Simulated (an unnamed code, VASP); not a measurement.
Two plane-wave programs on Si

File INCAR:

```
SYSTEM = Si
PREC = Accurate ; ENCUT = 520
EDIFF = 1E-6 ; ISMEAR = 0
SIGMA = 0.15 ; LREAL = .False.
LASPH = .True. ; NELM = 60
ALGO = Normal ; ISIF = 2
LWAVE = .False. ; LCHARG = .False.
GGA = CA ; NBANDS = 11
```

KPOINTS

```
regular mesh
0
Gamma
  24 24 14
  0 0 0
```

The input POSCAR:

```
Si
1.0
    2.6510666862      0.0000000000      0.0000000000
   -1.3255333431      2.2958910974      0.0000000000
    0.0000000000      0.0000000000      4.5417424135
Si
2
Direct
    0.4191478476      0.6666666667      0.2500000000
    0.5808521524      0.3333333333      0.7500000000
```

Input for the unnamed code:

```yaml
crystal:
  lattice:
    - [2.6510666862, 0.0, 0.0]
    - [-1.3255333431, 2.2958910974, 0.0]
    - [0.0, 0.0, 4.5417424135]
  atoms:
    - { symbol: Si, position: [0.4191478476, 0.6666666667, 0.25] }
    - { symbol: Si, position: [0.5808521524, 0.3333333333, 0.75] }
basis:
  ecutwfc: 420
kpoints:
  mp_grid: { grid: [24, 24, 14] }
hamiltonian:
  xc: lda
scf:
  occupations: { method: gaussian, width: 0.15 }
output:
  forces: true
  stress: true
  eigenvalues: true
```

Change from the starting cell: mode 1 (-109.2 1/cm) frozen in, largest displacement +0.228 Å.

Alike in both runs: task single point; functional LDA; k mesh 24 × 24 × 14; occupations gaussian, width 0.15 eV; no spin polarisation.

```csv
,VASP,unnamed code
version,VASP 6.6.1,unnamed code
potentials or method,"VASP PAW LDA potentials, release 64 (Si)","scalar-relativistic, plane waves, PAW"
plane-wave cutoff (eV),520,420
valence electrons in the cell,8,8
```

```tsv
	VASP	unnamed code	unnamed code less VASP
gap on the k mesh at the Fermi level (eV)	none	none	-
pressure (GPa)	1.1	1.1	-0.08
traceless stress, the component that is largest in VASP (GPa)	0.81	0.81	+0.004
rms of the force components (eV/Å)	0.144	0.143	-0.0004
```

LDA's correlation is that of Perdew and Zunger in VASP and of Perdew and Wang (1992) in the unnamed code. Atom by atom the forces differ by 0.000 eV/Å (rms over components). A gap of «none» marks a metal or a gap that the smearing closes.

Run times:

|  | unnamed code | VASP |
| --- | --- | --- |
| wall time | 14 s | not given |
| run on | 2 threads | 1 core |
| processor | Intel Xeon Platinum 8259CL (Skylake/Cascade Lake) | AMD EPYC 9R45 (Zen 5) |
| launch command | `dft run input.yaml --threads 2 --pin off --max-ram 5120MiB --backend cpu --events-out ev --progress --plain --runs-dir out` | `mpirun -np 1 vasp_std > vasp.out` |

Each run was timed once on a shared host, so it is rough. A time includes anything else that the run computed. The unnamed code was a development build.
